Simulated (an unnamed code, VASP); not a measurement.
**CaB2 in VASP and in the unnamed code**

The input INCAR:

```
PREC     = Accurate       # precision mode
ENCUT    = 600            # plane-wave cutoff, eV
EDIFF    = 1E-7           # SCF threshold, eV
ISMEAR   = 0              # smearing method
SIGMA    = 0.15           # smearing width, eV
LREAL    = False          # projectors in reciprocal space
LASPH    = True           # aspherical terms in the spheres
NELM     = 60             # most SCF steps
ALGO     = Normal         # electronic algorithm
ISIF     = 3              # what is computed and relaxed
LWAVE    = False          # write WAVECAR
LCHARG   = False          # write CHGCAR
GGA      = PE             # functional
IBRION   = 2              # ionic algorithm
NSW      = 100            # ionic steps
EDIFFG   = -0.01          # ionic threshold
```

The input KPOINTS:

```
Automatic mesh
0
Gamma
  12 12 8
```

Contents of POSCAR:

```
CaB2
1.0
    3.2191851560      0.0000000000      0.0000000000
   -1.6095925780      2.7878961246      0.0000000000
    0.0000000000      0.0000000000      4.0715212130
Ca B
1 2
Direct
   -0.0027738857      0.0144308546     -0.0139177796
    0.3169179721      0.6502827030      0.5102078412
    0.6858559136      0.3352864424      0.5037099384
```

Input for the unnamed code:

```yaml
crystal:
  lattice:
    - [3.219185156, 0.0, 0.0]
    - [-1.609592578, 2.7878961246, 0.0]
    - [0.0, 0.0, 4.071521213]
  atoms:
    - { symbol: Ca, position: [-0.0027738857, 0.0144308546, -0.0139177796] }
    - { symbol: B, position: [0.3169179721, 0.650282703, 0.5102078412] }
    - { symbol: B, position: [0.6858559136, 0.3352864424, 0.5037099384] }
basis:
  ecutwfc: 420
kpoints:
  mp_grid: { grid: [12, 12, 8] }
hamiltonian:
  xc: pbe
scf:
  occupations: { method: gaussian, width: 0.15 }
output:
  forces: true
  stress: true
  eigenvalues: true
relax:
  adjacent_minimum: "off"
  f_tol: 0.01
  max_steps: 80
  cell: { stress_tol: 0.1 }
```

Change from the starting cell: all atoms moved at random, sigma 0.1 Å a component; relaxed back.

Alike in both runs: task relaxation of cell and atoms; functional PBE; k mesh 12 × 12 × 8; occupations gaussian, width 0.15 eV; no spin polarisation.

```csv
,VASP,unnamed code
version,VASP 6.6.1,unnamed code
potentials or method,"VASP PAW PBE potentials, release 64 (Ca_sv, B)","scalar-relativistic, plane waves, PAW"
plane-wave cutoff (eV),600,420
valence electrons in the cell,16,16
```

|  | VASP | unnamed code | unnamed code less VASP |
| --- | --- | --- | --- |
| gap on the k mesh at the Fermi level, each at its own relaxed structure (eV) | none | none | - |
| relaxed volume (Å³/atom) | 12.22 | 12.18 | -0.043 |
| relaxed length of the cell vector where the two differ most in proportion (Å) | 4.077 | 4.068 | -0.0092 |

A gap of «none» marks a metal or a gap that the smearing closes.

Cost of the runs:

|  | VASP | unnamed code |
| --- | --- | --- |
| wall time | not given | 6.5 min |
| run on | 1 core | 1 thread |
| processor | virtual AMD Turin | Intel Xeon at 2.5 GHz (Skylake/Cascade Lake) |
| launch command | `mpirun -np 1 vasp_std > vasp.out` | `dft run input.yaml --threads 1 --pin off --max-ram 2560MiB --backend cpu --events-out ev --progress --plain --runs-dir out` |

Each time is that of a single run on a host shared with other jobs, which can slow it. The unnamed code's time covers its whole relaxation, of 7 steps. The unnamed code was a development build.
